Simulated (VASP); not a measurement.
# Mg16O17 (a cell with a defect) in VASP: single point with PBE

Aim: the single point of Mg16O17 (a cell with a defect) with PBE.

All numbers are computed with VASP 6.6.1; they aren't measurements. Logs are shortened: lines on timing, memory, paths and dates and some standing lists are left out, and cuts for length are marked.

## (1) The cell of the first run

The cell holds a defect, 33 atoms: a = 7.369 Å, b = 7.369 Å, c = 7.369 Å, α = 109.47°, β = 109.47°, γ = 109.47°.

## (2) Single point, PBE

INCAR

```
PREC = Accurate
ENCUT = 520
EDIFF = 1E-6
ISMEAR = -1
SIGMA = 0.01
LREAL = Auto
LASPH = True
NELM = 120
ALGO = Normal
ISIF = 2
LWAVE = False
LCHARG = False
GGA = PE
NBANDS = 89
GGA_COMPAT = False
```

KPOINTS

```
Automatic mesh
0
Gamma
  1 1 1
  0.25 0.25 0.25
```

POSCAR

```
Mg16O17
1.0
   -4.2543812300      4.2543812300      4.2543812300
    4.2543812300     -4.2543812300      4.2543812300
    4.2543812300      4.2543812300     -4.2543812300
Mg O
16 17
Direct
   -0.0023701449     -0.0025221059     -0.0008533556
    0.0009189350      0.2530134094      0.7548498422
   -0.0009929764      0.5062110995      0.5079369674
    0.0009478464      0.7530413536      0.2546359721
    0.2551158303      0.0040424210      0.7577191196
    0.2315131030      0.2360229245      0.5022303796
    0.2318320683      0.5006538871      0.2379054545
    0.2551722428      0.7560188723      0.0058585488
    0.4976353518      0.0016009379      0.5034439521
    0.4958979663      0.2466426827      0.2483084949
    0.4975670692      0.5015412077      0.0030919890
    0.5046283781      0.7565061347      0.7582082624
    0.7476215290      0.0048479435      0.2506940357
    0.7477052074      0.2490955659      0.0065188093
    0.7651928269      0.4927743629      0.7763815280
    0.7650237071      0.7747050210      0.4940582158
    0.0015571007      0.0052187378      0.5041920044
   -0.0114328024      0.2470957451      0.2488700337
    0.0014519150      0.5023872767      0.0069389644
    0.0275458389      0.7664497664      0.7682764715
    0.2461065296     -0.0062209987      0.2520400599
    0.2462125379      0.2503847075     -0.0043324749
    0.2509532979      0.5019711174      0.7542548085
    0.2510403845      0.7524771117      0.5037139091
    0.5034146881      0.0041526603      0.0058563158
    0.4983573134      0.2522774622      0.7538914184
    0.4074195297      0.4322628605      0.4341651347
    0.4983181773      0.7520962102      0.2540210765
    0.7532840446      0.0158468403      0.7571150364
    0.7485446949      0.2514667685      0.5048061948
    0.7485468104      0.5031399125      0.2532174344
    0.7532608919      0.7554293624      0.0175392133
    0.6368687603      0.5984696393      0.5999101543
```

Potentials or basis: VASP PAW PBE potentials, release 64 (Mg, O).

Run with:

```
cat potpaw_PBE.64/Mg/POTCAR potpaw_PBE.64/O/POTCAR > POTCAR
mpirun -np 1 vasp_std > vasp.out
```

OUTCAR:

```text
PREC = Accurate
   ENCUT = 520
   EDIFF = 1E-6
   ISMEAR = -1
   LREAL = Auto
   LASPH = True
   NELM = 120
   ISIF = 2
   GGA = PE

 ion  position               nearest neighbor table
   1  0.998  0.997  0.999-  20 2.10  22 2.15  21 2.15  29 2.15  32 2.15  18 2.16  12 2.97  10 3.00
                             5 3.00   8 3.00   2 3.01   4 3.01  14 3.02  13 3.02   6 3.03   7 3.03
   2  0.001  0.253  0.755-  29 2.07  22 2.08  17 2.12  23 2.13  30 2.13  19 2.13  15 2.86  16 2.88
                             7 2.91   6 2.91  11 2.99   1 3.01   3 3.01   8 3.03   5 3.03   9 3.03
   3  0.999  0.506  0.508-  20 2.10  30 2.14  31 2.14  23 2.14  24 2.14  18 2.16   5 3.00   8 3.00
                             2 3.01   4 3.01  13 3.02  14 3.02   6 3.03  10 3.03   7 3.03  15 3.03
   4  0.001  0.753  0.255-  32 2.07  21 2.08  19 2.12  24 2.13  31 2.13  17 2.13  16 2.86  15 2.88
                             6 2.91   7 2.91   9 2.99   1 3.01   3 3.01   8 3.03   5 3.03  11 3.03
   5  0.255  0.004  0.758-  20 2.03  22 2.10  26 2.11  25 2.11  24 2.13  17 2.16   6 2.94  10 2.95
                            16 2.96  14 2.96   8 2.99   9 2.99  12 2.99  11 2.99   3 3.00   1 3.00
   6  0.232  0.236  0.502-  27 1.92  17 1.97  23 2.13  26 2.14  21 2.16  18 2.16   4 2.91   2 2.91
                            13 2.91   5 2.94   9 3.01  11 3.02   3 3.03   1 3.03  10 3.12  12 3.13
   7  0.232  0.501  0.238-  27 1.92  19 1.97  24 2.13  28 2.14  22 2.16  18 2.16   2 2.91   4 2.91
                            14 2.92   8 2.94  11 3.01   9 3.02   3 3.03   1 3.03  10 3.12  12 3.13
   8  0.255  0.756  0.006-  20 2.03  21 2.10  28 2.11  25 2.11  23 2.13  19 2.16   7 2.94  10 2.95
                            15 2.96  13 2.96   5 2.99  11 2.99  12 2.99   9 2.99   3 3.00   1 3.00
   9  0.498  0.002  0.503-  21 2.11  29 2.11  24 2.11  30 2.12  28 2.13  26 2.13  15 2.96  16 2.98
[... 10 lines left out ...]
                            13 2.94   5 2.96  12 2.96  10 2.97   3 3.02   1 3.02  11 3.02   9 3.03
  15  0.765  0.493  0.776-  33 1.88  19 1.95  26 2.07  30 2.12  32 2.20  20 2.32  27 2.75  14 2.85
                             2 2.86   4 2.88   8 2.96   9 2.96  11 2.98   3 3.03   1 3.04  12 3.16
  16  0.765  0.775  0.494-  33 1.88  17 1.95  28 2.07  31 2.12  29 2.20  20 2.32  27 2.75  13 2.85
                             4 2.86   2 2.88   5 2.96  11 2.96   9 2.98   3 3.03   1 3.05  12 3.16
  17  0.002  0.005  0.504-  16 1.95   6 1.97   2 2.12   4 2.13  13 2.16   5 2.16
  18  0.989  0.247  0.249-  13 2.06  14 2.06   6 2.16   3 2.16   7 2.16   1 2.16
  19  0.001  0.502  0.007-  15 1.95   7 1.97   4 2.12   2 2.13  14 2.16   8 2.16
  20  0.028  0.766  0.768-   8 2.03   5 2.03   1 2.10   3 2.10  15 2.32  16 2.32
  21  0.246  0.994  0.252-   4 2.08   8 2.10   9 2.11   1 2.15  10 2.15   6 2.16
  22  0.246  0.250  0.996-   2 2.08   5 2.10  11 2.11   1 2.15  10 2.15   7 2.16
  23  0.251  0.502  0.754-  11 2.11   2 2.13   6 2.13   8 2.13   3 2.14  12 2.15
  24  0.251  0.752  0.504-   9 2.11   7 2.13   4 2.13   5 2.13   3 2.14  12 2.14
  25  0.503  0.004  0.006-  13 2.08  14 2.08  10 2.10   5 2.11   8 2.11  12 2.11
  26  0.498  0.252  0.754-  15 2.07   5 2.11  11 2.12   9 2.13   6 2.14  14 2.15
  27  0.407  0.432  0.434-  33 1.45   6 1.92   7 1.92  10 2.03  12 2.42  15 2.75  16 2.75
  28  0.498  0.752  0.254-  16 2.07   8 2.11   9 2.13  11 2.13   7 2.14  13 2.15
  29  0.753  0.016  0.757-   2 2.07  14 2.08   9 2.11   1 2.15  12 2.17  16 2.20
  30  0.749  0.251  0.505-  15 2.12   9 2.12  13 2.13   2 2.13   3 2.14  10 2.15
  31  0.749  0.503  0.253-  16 2.12  11 2.13  14 2.13   4 2.13   3 2.14  10 2.15
  32  0.753  0.755  0.018-   4 2.07  13 2.08  11 2.11   1 2.15  12 2.17  15 2.20
  33  0.637  0.598  0.600-  27 1.45  16 1.88  15 1.88  12 2.07  10 2.54

  LATTYP: Found a body centered cubic cell.
 ALAT       =     8.5087624600

  Lattice vectors:

 A1 = (  -4.2543812300,   4.2543812300,   4.2543812300)
 A2 = (   4.2543812300,  -4.2543812300,   4.2543812300)
 A3 = (   4.2543812300,   4.2543812300,  -4.2543812300)

Analysis of symmetry for initial positions (statically):
=====================================================================
 Subroutine PRICEL returns:
 Original cell was already a primitive cell.

 Routine SETGRP: Setting up the symmetry group for a
 body centered cubic supercell.

 Subroutine GETGRP returns: Found  1 space group operations
 (whereof  1 operations were pure point group operations)
 out of a pool of 48 trial point group operations.

The static configuration has the point symmetry C_1 .

Analysis of symmetry for dynamics (positions and initial velocities):
=====================================================================
 Subroutine PRICEL returns:
 Original cell was already a primitive cell.

 Routine SETGRP: Setting up the symmetry group for a
 body centered cubic supercell.

 Subroutine GETGRP returns: Found  1 space group operations
 (whereof  1 operations were pure point group operations)
 out of a pool of 48 trial point group operations.

The dynamic configuration has the point symmetry C_1 .

 Subroutine INISYM returns: Found  1 space group operations
 (whereof  1 operations are pure point group operations),
 and found     1 'primitive' translations

----------------------------------------------------------------------------------------

                                     Primitive cell

[... 50 lines left out ...]
                 4           4
                 5           5
                 6           6
[... 25 lines left out ...]
                32          32
                33          33

----------------------------------------------------------------------------------------

 KPOINTS: Automatic mesh

Automatic generation of k-mesh.
 Grid dimensions read from file:
 generate k-points for:    1    1    1

 Generating k-lattice:

  Cartesian coordinates                     Fractional coordinates (reciprocal lattice)
     0.000000000  0.117525904  0.117525904     1.000000000  0.000000000  0.000000000
     0.117525904  0.000000000  0.117525904     0.000000000  1.000000000  0.000000000
     0.117525904  0.117525904  0.000000000     0.000000000  0.000000000  1.000000000

  Length of vectors
     0.166206727  0.166206727  0.166206727

  Shift w.r.t. Gamma in fractional coordinates (k-lattice)
     0.250000000  0.250000000  0.250000000

 Subroutine IBZKPT returns following result:
 ===========================================

 Found      1 irreducible k-points:

 Following reciprocal coordinates:
            Coordinates               Weight
  0.250000  0.250000  0.250000      2.000000
   k-points           NKPTS =      1   k-points in BZ     NKDIM =      1   number of bands    NBANDS=     89
   number of dos      NEDOS =    301   number of ions     NIONS =     33
   total plane-waves  NPLWV = 175616
   dimension x,y,z NGX =    56 NGY =   56 NGZ =   56
   dimension x,y,z NGXF=   112 NGYF=  112 NGZF=  112
   ions per type =              16  17
   NGX,Y,Z   is equivalent  to a cutoff of  12.63, 12.63, 12.63 a.u.
   NGXF,Y,Z  is equivalent  to a cutoff of  25.27, 25.27, 25.27 a.u.
 SYSTEM =  unknown system
   PREC   = accura    normal or accurate (medium, high low for compatibility)
   ISTART =      0    job   : 0-new  1-cont  2-samecut
   ICHARG =      2    charge: 1-file 2-atom 10-const
   ISPIN  =      1    spin polarized calculation?
   LNONCOLLINEAR =      F non collinear calculations
   LSORBIT =      F    spin-orbit coupling
   LASPH  =      T    aspherical Exc in radial PAW
   ENCUT  =  520.0 eV  38.22 Ry    6.18 a.u.  13.70 13.70 13.70*2*pi/ulx,y,z
   NELM   =    120;   NELMIN=  2; NELMDL= -5     # of ELM steps
   EDIFF  = 0.1E-05   stopping-criterion for ELM
   LREAL  =      T    real-space projection
   EDIFFG = 0.1E-04   stopping-criterion for IOM
   NSW    =      0    number of steps for IOM
   IBRION =     -1    ionic relax: 0-MD 1-quasi-New 2-CG
   NFREE  =      0    steps in history (QN), initial steepest desc. (CG)
   ISIF   =      2    stress and relaxation
   ISYM   =      2    0-nonsym 1-usesym 2-fastsym
   POTIM  = 0.5000    time-step for ionic-motion
   TEBEG  =    0.0;   TEEND  =   0.0 temperature during run
   PSTRESS=    0.0 pullay stress
   NELECT =     134.0000    total number of electrons
   NUPDOWN=      -1.0000    fix difference up-down
   EMIN   =  10.00;   EMAX   =-10.00  energy-range for DOS
   EFERMI =   0.00;   METHOD = LEGACY
   ISMEAR =    -1;   SIGMA  =   0.01  broadening in eV -4-tet -1-fermi 0-gaus
   EFERMI_NEDOS =   21; number of points for ismear=-14 and -15
   IALGO  =     38    algorithm
   IMIX   =      4    mixing-type and parameters
     AMIX     =   0.40;   BMIX     =  1.00
     AMIX_MAG =   1.60;   BMIX_MAG =  1.00
  volume/ion in A,a.u.               =       9.33        62.99
  Fermi-wavevector in a.u.,A,eV,Ry     =   1.240471  2.344151 20.936222  1.538769
  Thomas-Fermi vector in A             =   2.374910
   LORBIT       =      0    0 simple, 1 ext, 2 COOP (PROOUT), +10 PAW based schemes
   GGA     = PE    functional components
   LHFCALC =     F    Hartree Fock is set to
   AEXX    =    0.0000 exact exchange contribution
   IVDW    =     0    specifies the selected vdW correction
   LEPSILON=     F    determine dielectric tensor
   LRPA    =     F    only Hartree local field effects (RPA)
 non-spin polarized calculation
  energy-cutoff  :      520.00
  volume of cell :      308.01
 maximum number of plane-waves:      8280
 NGX is ok and might be reduce to    54

 number of electron     133.9999997 magnetization

 Free energy of the ion-electron system (eV)
  ---------------------------------------------------
  ext. energy  EPLUGINS =         0.00000000
  ---------------------------------------------------
  free energy    TOTEN  =      -192.75015356 eV

  energy without entropy =     -192.75015356  energy(sigma->0) =     -192.75015356

 E-fermi :   3.7747     XC(G=0): -11.0558

 val. band max:        3.5338372175   @ k =   0.2500   0.2500   0.2500
 cond. band min:       8.6285822462   @ k =   0.2500   0.2500   0.2500
 fundamental gap:      5.0947450287
 Fermi energy:         3.7747408362

 k-point     1 :       0.2500    0.2500    0.2500
  band No.  band energies     occupation
      1     -18.0472      2.00000
      2     -13.6065      2.00000
      3     -13.5830      2.00000
      4     -13.4516      2.00000
      5     -13.0980      2.00000
      6     -12.9339      2.00000
[... 71 lines left out ...]
     78      12.6442      0.00000
     79      12.7160      0.00000
 [bands above 79 left out]

------------------------ aborting loop because EDIFF is reached ----------------------------------------

  FORCE on cell =-STRESS in cart. coord.  units (eV):
  Direction    XX          YY          ZZ          XY          YZ          ZX
  --------------------------------------------------------------------------------------
  -------------------------------------------------------------------------------------
  Total        7.5510087     14.8129625     14.8528889      2.5241349      1.1331249      2.5135018
  in kB       39.2777274     77.0518912     77.2595745     13.1296741      5.8941224     13.0743641
  external PRESSURE =      64.5297310 kB  Pullay stress =       0.0000000 kB

 VOLUME and BASIS-vectors are now :
 -----------------------------------------------------------------------------
  energy-cutoff  :      520.00
  volume of cell :      308.01
      direct lattice vectors                 reciprocal lattice vectors
    -4.254381230  4.254381230  4.254381230     0.000000000  0.117525904  0.117525904
     4.254381230 -4.254381230  4.254381230     0.117525904  0.000000000  0.117525904
     4.254381230  4.254381230 -4.254381230     0.117525904  0.117525904  0.000000000

 POSITION                                       TOTAL-FORCE (eV/Angst)
 -----------------------------------------------------------------------------------
      4.25010      4.25140      4.23720         0.034910      0.037475      0.035669
      4.28393      2.13891     -2.13109        -0.002102      0.014990      0.011485
      0.06442      4.25750      4.24281        -0.024974      0.032732      0.032827
      4.28301     -2.11637      2.12444         0.002002      0.011987      0.013483
      2.15546      4.29179     -2.12107         0.002946      0.024612     -0.031934
      2.15587      2.11749     -0.14760         0.002495      0.045217     -0.035447
[... 25 lines left out ...]
      0.08384      0.06539      6.34392         0.010725      0.039175      0.026320
      2.38888      2.71561      2.70335         0.300394     -0.299065     -0.321463
 -----------------------------------------------------------------------------------
    total drift:                               -0.004610     -0.007526      0.016458

  FREE ENERGIE OF THE ION-ELECTRON SYSTEM (eV)
  ---------------------------------------------------
  free  energy   TOTEN  =      -192.7501535555 eV

  energy  without entropy=     -192.7501535555  energy(sigma->0) =     -192.75015356
```

It took 2.7 min on 1 thread of Intel Xeon (Emerald Rapids), shared host; peak memory 0.4 GiB.

Results:

| Property | Result |
| --- | --- |
| Free energy | -192.7502 eV |
| Pressure | 6.5 GPa |
| Largest force | 0.532 eV/Å |
| Band gap on the k mesh | 5.09 eV |

Forces in eV/Å, atoms in the order of the input:
```
Mg   0.035  0.037  0.036
Mg  -0.002  0.015  0.011
Mg  -0.025  0.033  0.033
Mg   0.002  0.012  0.013
Mg   0.003  0.025 -0.032
Mg   0.002  0.045 -0.035
Mg   0.003 -0.046  0.034
Mg   0.001 -0.033  0.023
Mg  -0.001  0.031  0.037
Mg  -0.099 -0.005 -0.010
Mg   0.005  0.038  0.034
Mg   0.080  0.039  0.040
Mg  -0.004  0.040 -0.004
Mg  -0.003 -0.001  0.035
Mg   0.008  0.002  0.187
Mg   0.013  0.197 -0.003
O   -0.004  0.016  0.003
O    0.002 -0.004 -0.001
O   -0.006  0.006  0.024
O   -0.006 -0.081 -0.078
O   -0.033  0.029 -0.008
O   -0.038 -0.015  0.032
O   -0.011  0.020  0.041
O   -0.008  0.039  0.017
O    0.000  0.010  0.007
O    0.002  0.014  0.058
O   -0.297 -0.314 -0.303
O    0.000  0.051  0.020
O    0.015  0.025  0.044
O    0.030 -0.010  0.047
O    0.024  0.047 -0.007
O    0.011  0.039  0.026
O    0.300 -0.299 -0.321
```

Stress tensor (GPa, compression positive):
```
3.93 1.31 1.31
1.31 7.71 0.59
1.31 0.59 7.73
```

Caveat: the k points lie up to 1.04 Å⁻¹ apart.
